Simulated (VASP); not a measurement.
Al3InAs4:

```
Al In As
1.0
     5.51618    0.00000    0.00000
     0.00000    5.51618    0.00000
     0.00000    0.00000    5.51618
Al In As
3 1 4
Direct
  0.50000 0.00000 0.00000
  0.00000 0.00000 0.50000
  0.00000 0.50000 0.00000
  0.50000 0.50000 0.50000
  0.75000 0.25000 0.75000
  0.75000 0.75000 0.25000
  0.25000 0.25000 0.25000
  0.25000 0.75000 0.75000
```

* Program: VASP 6.6.1
* Task: relaxation of cell and atoms
* Functional: PBE
* Potentials or basis: VASP PAW PBE potentials, release 64 (Al, In_d, As_d)
* Cutoff: 510 eV
* k mesh: 4 × 4 × 4
* Occupations: gaussian, width 0.1 eV
* Spin: no spin polarisation

At the start: pressure 16.4 GPa; volume 20.98 Å³/atom.

Problem. Where does the relaxation end?

Solution. Over 7 steps the energy falls by 214.0 meV/atom and the volume is 24.88 Å³/atom (+18.6 %); space group P-43m (No. 215, to 0.1 Å) before and after.

The path:
```tsv
step	energy change (eV)	largest force (eV/Å)	pressure (GPa)	volume (Å³)
1	0.0000	2.1312	16.35	167.85
2	-1.1457	0.0609	-5.99	225.43
3	-1.6712	0.4496	-0.61	200.94
4	-1.6711	0.4698	-0.38	200.24
5	-1.7022	0.2361	0.02	198.67
6	-1.7102	0.0433	0.39	197.37
7	-1.7116	0.0165	-0.15	199.04
```

Final structure:
```cif
data_structure
_symmetry_space_group_name_H-M 'P 1'
_symmetry_Int_Tables_number 1
_cell_length_a 5.8386
_cell_length_b 5.8386
_cell_length_c 5.8386
_cell_angle_alpha 90.000
_cell_angle_beta 90.000
_cell_angle_gamma 90.000
_cell_volume 199.04
loop_
_atom_site_label
_atom_site_type_symbol
_atom_site_fract_x
_atom_site_fract_y
_atom_site_fract_z
_atom_site_occupancy
Al1 Al 0.50000 0.00000 0.00000 1
Al2 Al 0.00000 0.00000 0.50000 1
Al3 Al 0.00000 0.50000 0.00000 1
In1 In 0.50000 0.50000 0.50000 1
As1 As 0.76095 0.23905 0.76095 1
As2 As 0.76095 0.76095 0.23905 1
As3 As 0.23905 0.23905 0.23905 1
As4 As 0.23905 0.76095 0.76095 1
```

Caveat: the volume moved by over 15 % at a fixed basis, so the end points are rough.

Run time: the PBE cell relaxation behind this (8 atoms in its input) took 9.1 min on one MPI rank of Intel Xeon Platinum 8375C (Ice Lake). Launch command: `mpirun -np 1 vasp_std > vasp.out`. The host was shared with other jobs, which can slow a run.
